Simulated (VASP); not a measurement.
Input of a VASP 6.6.1 run:

POSCAR

```
SnO
1.0
    3.1034067830      0.0000000000      0.0000000000
    0.0000000000      3.1034067830      0.0000000000
    0.0000000000      0.0000000000      3.1034067830
Sn O
1 1
Direct
    0.0000000000      0.0000000000      0.0000000000
    0.5000000000      0.5000000000      0.5000000000
```

File INCAR.step1:

```
PREC = Accurate
ENCUT = 660
ISMEAR = -1
SIGMA = 0.02
LREAL = False
LASPH = True
NELM = 120
NBANDS = 17
GGA = PE
ALGO = Normal
EDIFF = 1E-5
LWAVE = True
LCHARG = False
GGA_COMPAT = False
```

INCAR.step2

```
PREC = Accurate
ENCUT = 660
EDIFF = 1E-6
ISMEAR = -1
SIGMA = 0.02
LREAL = False
LASPH = True
NELM = 120
ALGO = Normal
ISIF = 2
LWAVE = False
LCHARG = False
METAGGA = R2SCAN
LMIXTAU = True
NBANDS = 17
ISTART = 1
GGA_COMPAT = False
```

KPOINTS

```
Automatic mesh
0
Gamma
  8 8 8
```

Potentials or basis: VASP PAW PBE potentials, release 64 (Sn_d, O).

Command:

```sh
$ cat potpaw_PBE.64/Sn_d/POTCAR potpaw_PBE.64/O/POTCAR > POTCAR
$ cp INCAR.step1 INCAR
$ mpirun -np 1 vasp_std > vasp.out
$ cp INCAR.step2 INCAR
$ mpirun -np 1 vasp_std > vasp.out
```

(1) Estimate the band gap on the k mesh.

(2) Estimate the pressure.

Results:

(1) 0.01 eV (least direct gap 0.18 eV).

(2) 0.1 GPa.

Caveat: the structure was generated, so it needn't be the stable form of SnO; semilocal functionals underestimate gaps, and a narrow one can read as zero; the PAW data sets were made with another functional, which shifts forces and pressure a little; spin-orbit coupling is left out, which moves the levels of the heavy elements.

Time and hardware: the r2SCAN single point behind this (2 atoms in its input) took 88 s (wall time) on one MPI rank of Intel Xeon 8481C. The host was shared with other jobs.
